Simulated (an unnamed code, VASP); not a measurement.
# One calculation of CdSe, two programs

File INCAR:

```
SYSTEM = CdSe
PREC = Accurate
ENCUT = 520
EDIFF = 1E-7
ISMEAR = 0
SIGMA = 0.05
LREAL = .False.
LASPH = .True.
NELM = 100
ALGO = Normal
ISIF = 2
LWAVE = .False.
LCHARG = .True.
GGA = PE
LELF = .True.
LVHAR = .True.
NBANDS = 26
```

KPOINTS

```
regular mesh
0
Gamma
  6 6 4
  0 0 0
```

POSCAR

```
CdSe
1.0
    4.2984999142      0.0000000000      0.0000000000
   -2.1492499571      3.7226101239      0.0000000000
    0.0000000000      0.0000000000      7.0152000000
Cd Se
2 2
Direct
    0.6143228247      0.3333333333      0.0000000000
    0.3333333333      0.6666666667      0.5000000000
    0.6666666667      0.3333333333      0.3750000000
    0.3333333333      0.6666666667      0.8750000000
```

Input for the unnamed code:

```yaml
crystal:
  lattice:
    - [4.2984999142, 0.0, 0.0]
    - [-2.1492499571, 3.7226101239, 0.0]
    - [0.0, 0.0, 7.0152]
  atoms:
    - { symbol: Cd, position: [0.6143228247, 0.3333333333, 0.0] }
    - { symbol: Cd, position: [0.3333333333, 0.6666666667, 0.5] }
    - { symbol: Se, position: [0.6666666667, 0.3333333333, 0.375] }
    - { symbol: Se, position: [0.3333333333, 0.6666666667, 0.875] }
basis:
  ecutwfc: 420
kpoints:
  mp_grid: { grid: [6, 6, 4] }
hamiltonian:
  xc: pbe
scf:
  occupations: { method: gaussian, width: 0.05 }
output:
  forces: true
  stress: true
  eigenvalues: true
```

Alike in both runs: task single point; functional PBE; k mesh 6 × 6 × 4; occupations gaussian, width 0.05 eV; no spin polarisation.

|  | VASP | unnamed code |
| --- | --- | --- |
| version | VASP 6.6.1 | unnamed code |
| potentials or method | VASP PAW PBE potentials, release 64 (Cd, Se) | scalar-relativistic, plane waves, PAW |
| plane-wave cutoff (eV) | 520 | 420 |
| valence electrons in the cell | 36 | 72 |

```csv
,VASP,unnamed code,unnamed code less VASP
gap on the k mesh at the Fermi level (eV),0.65,0.65,+0.001
least direct gap on the mesh (eV),0.65,0.65,+0.001
pressure (GPa),3.9,3.5,-0.34
"traceless stress, the component that is largest in VASP (GPa)",-2.03,-1.95,+0.079
rms of the force components (eV/Å),0.544,0.528,-0.0163
```

Atom by atom the forces differ by 0.016 eV/Å (rms over components). VASP's potentials hold 36 valence electrons a cell and the unnamed code's 72, so a difference there can come from the potentials and not from the codes.

Run times:

- unnamed code: 24 s of wall time on 1 thread of an Arm Neoverse V2, started by `dft run input.yaml --threads 1 --pin off --max-ram 2560MiB --backend cpu --events-out ev --progress --plain --runs-dir out`.

Each run was timed once on a host shared with other jobs, which can slow it. A run may also have computed things that aren't shown. The unnamed code was a development build.
